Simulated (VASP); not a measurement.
A run of VASP 6.6.1:

INCAR

```
PREC = Accurate
ENCUT = 500
EDIFF = 1E-7
ISMEAR = 0
SIGMA = 0.1
LREAL = F
LASPH = T
NELM = 120
ALGO = Normal
ISIF = 3
LWAVE = F
LCHARG = F
GGA = PE
IBRION = 2
NSW = 100
EDIFFG = -0.002
GGA_COMPAT = F
NELMIN = 4
```

Contents of KPOINTS:

```
Automatic mesh
0
Gamma
  18 18 18
```

POSCAR

```
Mo
1.0
   -1.5816435613      1.5816435613      1.5816435613
    1.5816435613     -1.5816435613      1.5816435613
    1.5816435613      1.5816435613     -1.5816435613
Mo
1
Direct
    0.0000000000      0.0000000000      0.0000000000
```

Potentials or basis: VASP PAW PBE potentials, release 64 (Mo_sv).

Command:

```bash
$ cat potpaw_PBE.64/Mo_sv/POTCAR > POTCAR
$ mpirun -np 1 vasp_std > vasp.out
```

Hardware: 1 thread of Intel Xeon 8481C, with other jobs on the host.

Problem. How long does it take, and how much memory?

Solution. It took 43 s on 1 thread of Intel Xeon 8481C, with other jobs on the host, peak memory 0.15 GiB. Counts: scf iterations 25, k points 195, ion steps 3.
